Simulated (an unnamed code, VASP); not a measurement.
**NiOs8PdPt2 in VASP and in the unnamed code**

```
Ni Pd Os Pt
1.0
     4.10527    2.36280    0.00297
    -0.00414    4.73835    4.41403
     4.10744   -2.36101    4.40132
Ni Pd Os Pt
1 1 8 2
Direct
  0.95239 0.04706 0.71078
  0.45878 0.53894 0.20436
  0.03800 0.28595 0.95781
  0.03970 0.96015 0.29302
  0.54906 0.44365 0.79491
  0.54834 0.12351 0.11727
  0.96342 0.36107 0.37366
  0.96285 0.70985 0.03927
  0.44748 0.88217 0.88136
  0.46022 0.20504 0.54535
  0.03617 0.62570 0.63036
  0.53895 0.79433 0.45931
```

Alike in both runs: functional PBE; k mesh 5 × 4 × 4; occupations gaussian, width 0.1 eV; no spin polarisation.

The unnamed code relaxed the structure, and its values are those at the end. VASP's run is a single point on that final structure, the one shown.

|  | VASP | unnamed code |
| --- | --- | --- |
| version | VASP 6.6.1 | unnamed code |
| potentials or method | VASP PAW PBE potentials, release 64 (Ni, Pd, Os, Pt) | scalar-relativistic, plane waves, PAW |
| plane-wave cutoff (eV) | 520 | 420 |
| valence electrons in the cell | 104 | 200 |

The unnamed code gave:

* gap on the k mesh at the Fermi level (eV): none
* pressure (GPa): 0.1
* rms of the force components (eV/Å): 0.004

Task: Which values does VASP return?

Result: gap on the k mesh at the Fermi level (eV): none; pressure (GPa): -0.2; rms of the force components (eV/Å): 0.007.

A gap of «none» marks a metal or a gap that the smearing closes. VASP's potentials hold 104 valence electrons a cell and the unnamed code's 200, so a difference there can come from the potentials and not from the codes.

Neither program's run includes spin-orbit coupling.

Cost of the runs:

|  | VASP | unnamed code |
| --- | --- | --- |
| wall time | not given | 76 s |
| run on | 1 core | 4 threads |
| processor | Intel Xeon 8259CL | Intel Xeon 6975P-C (Granite Rapids) |
| launch command | `mpirun -np 1 vasp_std > vasp.out` | `dft run input.yaml --threads 4 --pin off --max-ram 9216MiB --backend cpu --events-out ev --progress --plain --runs-dir out` |

Each time is that of a single run on a host shared with other jobs, which can slow it. The unnamed code's time covers its whole relaxation, of 5 steps. The unnamed code was a development build. These times show the scale of the cost.
